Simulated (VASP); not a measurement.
# TiMo59S119 (a cell with a defect) in VASP: a series of runs, part 2 of 2

VASP 6.6.1. Earlier steps stand in the parts before.

### 3 Single point, PBE

File INCAR:

```
PREC = Accurate
ENCUT = 400
EDIFF = 1E-6
ISMEAR = -1
SIGMA = 0.01
LREAL = Auto
LASPH = T
NELM = 120
ALGO = Normal
ISIF = 2
LWAVE = F
LCHARG = F
GGA = PE
NBANDS = 871
NELECT = 1550.0
GGA_COMPAT = F
LUSENCCL = F
```

File KPOINTS:

```
Automatic mesh
0
Gamma
  1 1 1
```

File POSCAR:

```
TiMo59S119
1.0
   15.6116446600      0.0000001400      0.0000000000
   -0.0000001500     16.2240970400      0.0000000000
    0.0000000000      0.0000000000     12.0827026900
Mo S Ti
59 119 1
Direct
   -0.0000896745      0.2220622813      0.2491424375
    0.1001110416      0.0554511591      0.2494758894
    0.0001251000      0.1111672961      0.7506957866
    0.1001749063      0.2778723509      0.7508918520
    0.0004976467      0.5556662400      0.2492666647
    0.0997224247      0.3889965013      0.2487784461
[... 171 lines left out ...]
    0.8998168001      0.9436801836      0.1201670717
    0.6072843246      0.5512685786      0.2632843066
```

Potentials or basis: VASP PAW PBE potentials, release 64 (Mo_sv, S, Ti_sv).

On the command line:

```sh
$ cat potpaw_PBE.64/Mo_sv/POTCAR potpaw_PBE.64/S/POTCAR potpaw_PBE.64/Ti_sv/POTCAR > POTCAR
$ mpirun -np 1 vasp_gam > vasp.out
```

OUTCAR:

```text
PREC = Accurate
   ENCUT = 400
   EDIFF = 1E-6
   ISMEAR = -1
   LREAL = Auto
   LASPH = T
   NELM = 120
   ISIF = 2
   GGA = PE
   NELECT = 1550.0

 ion  position               nearest neighbor table
   1  1.000  0.222  0.249- 158 2.39  63 2.39  66 2.39  62 2.39  67 2.39 162 2.39  48 3.12  13 3.12
                             2 3.12  53 3.12   6 3.12  49 3.12
   2  0.100  0.055  0.249-  86 2.39  62 2.39  66 2.39  79 2.39  83 2.39  90 2.39  14 3.12  21 3.12
                             9 3.12  49 3.12   1 3.12  13 3.13
   3  0.000  0.111  0.751-  65 2.39  64 2.39 160 2.39 156 2.39  61 2.39  60 2.39  59 3.12  50 3.12
                            12 3.12  51 3.12   4 3.12  15 3.12
   4  0.100  0.278  0.751-  88 2.39  64 2.39  73 2.39  69 2.39  60 2.39  84 2.39  19 3.12   7 3.12
                            16 3.12   3 3.12  15 3.12  51 3.12
   5  0.000  0.556  0.249- 166 2.39  71 2.39  75 2.39  74 2.39 170 2.39  70 2.39  52 3.11  17 3.11
                             6 3.12  10 3.12  57 3.12  53 3.13
   6  0.100  0.389  0.249-  94 2.39  70 2.39  98 2.39  67 2.39  74 2.39  63 2.39   5 3.12  53 3.12
                            13 3.12  18 3.12   1 3.12  17 3.13
   7  0.000  0.445  0.751-  73 2.39  72 2.39  68 2.39 164 2.39 168 2.39  69 2.39  55 3.12   8 3.12
[... 474 lines left out ...]
      4     -53.4381      2.00000
      5     -53.4305      2.00000
      6     -53.4300      2.00000
[... 779 lines left out ...]
    786       9.1475      0.00000
    787       9.1736      0.00000
 [bands above 787 left out]

------------------------ aborting loop because EDIFF is reached ----------------------------------------

  FORCE on cell =-STRESS in cart. coord.  units (eV):
  Direction    XX          YY          ZZ          XY          YZ          ZX
  --------------------------------------------------------------------------------------
  -------------------------------------------------------------------------------------
  Total      105.6606922    106.4392679     54.7241613      0.1043961     -0.2611289      0.3907880
  in kB       55.3159980     55.7236017     28.6494583      0.0546540     -0.1367074      0.2045872
  external PRESSURE =      46.5630193 kB  Pullay stress =       0.0000000 kB

 VOLUME and BASIS-vectors are now :
 -----------------------------------------------------------------------------
  energy-cutoff  :      400.00
  volume of cell :     3060.37
      direct lattice vectors                 reciprocal lattice vectors
    15.611644660  0.000000140  0.000000000     0.064054750  0.000000001 -0.000000000
    -0.000000150 16.224097040  0.000000000    -0.000000001  0.061636712  0.000000000
     0.000000000  0.000000000 12.082702690     0.000000000 -0.000000000  0.082762940

 POSITION                                       TOTAL-FORCE (eV/Angst)
 -----------------------------------------------------------------------------------
     15.61024      3.60276      3.01031        -0.000410     -0.000112      0.001074
      1.56290      0.89965      3.01434         0.000056      0.000048     -0.000004
      0.00195      1.80359      9.07043        -0.000087      0.000489     -0.000544
      1.56389      4.50823      9.07280         0.000154      0.000190     -0.000472
      0.00777      9.01518      3.01182        -0.000687      0.000633      0.000892
      1.55683      6.31112      3.00592         0.000192      0.000914      0.000438
[... 171 lines left out ...]
     14.04762     15.31036      1.45194        -0.000274      0.000327      0.013110
      9.48071      8.94383      3.18119         0.011381     -0.007639     -0.013778
 -----------------------------------------------------------------------------------
    total drift:                               -0.001632     -0.003502      0.003242

  FREE ENERGIE OF THE ION-ELECTRON SYSTEM (eV)
  ---------------------------------------------------
  free  energy   TOTEN  =     -1309.9308914591 eV

  energy  without entropy=    -1309.9308869379  energy(sigma->0) =    -1309.93088920
```

OSZICAR:

```text
N       E                     dE             d eps       ncg     rms          rms(c)
DAV:   1     0.196804639935E+05    0.19680E+05   -0.83242E+05  1958   0.148E+03
DAV:   2     0.776037037998E+03   -0.18904E+05   -0.18428E+05  2093   0.463E+02
DAV:   3    -0.126126763112E+04   -0.20373E+04   -0.19547E+04  2196   0.132E+02
[... 12 lines left out ...]
DAV:  16    -0.130993080695E+04   -0.77241E-04   -0.11881E-03  2212   0.448E-02    0.124E-01
DAV:  17    -0.130993086479E+04   -0.57837E-04   -0.17213E-04  2300   0.161E-02    0.743E-02
DAV:  18    -0.130993088321E+04   -0.18422E-04   -0.35144E-05  2212   0.960E-03    0.517E-02
DAV:  19    -0.130993089006E+04   -0.68446E-05   -0.21124E-05  2100   0.723E-03    0.330E-02
DAV:  20    -0.130993089192E+04   -0.18645E-05   -0.20571E-05  2052   0.618E-03    0.123E-02
DAV:  21    -0.130993089146E+04    0.46222E-06   -0.60540E-06  1700   0.369E-03
   1 F= -.13099309E+04 E0= -.13099309E+04  d E =-.452117E-05
```

stdout:

```text
Offloading initialized ...    1 GPUs detected
 POSCAR found type information on POSCAR MoS Ti
 POSCAR found :  3 types and     179 ions
 scaLAPACK will be used selectively (only on CPU)
 LDA part: xc-table for (Slater+PW92), standard interpolation
 POSCAR, INCAR and KPOINTS ok, starting setup
 FFT: planning ... GRIDC
 FFT: planning ... GRID_SOFT
 FFT: planning ... GRID
 WAVECAR not read
 entering main loop
 the old and the new charge density differ
 old charge density:  1552.00000 new 1550.00003
    0.194E+02
```

Wall time 6.1 min (1 × NVIDIA H100 80GB with 1 thread of AMD EPYC 7R13 (Zen 3), shared host); peak memory 2.4 GiB.

Results:

```yaml
Free_energy: -1309.9309 eV
Largest_force: 0.022 eV/Å
```

Caveat: the k points lie up to 0.52 Å⁻¹ apart; the cell carries a net charge on a neutralising background, which shifts energy and pressure; the cell is charged against a uniform background, so pressure and absolute levels hang on convention.
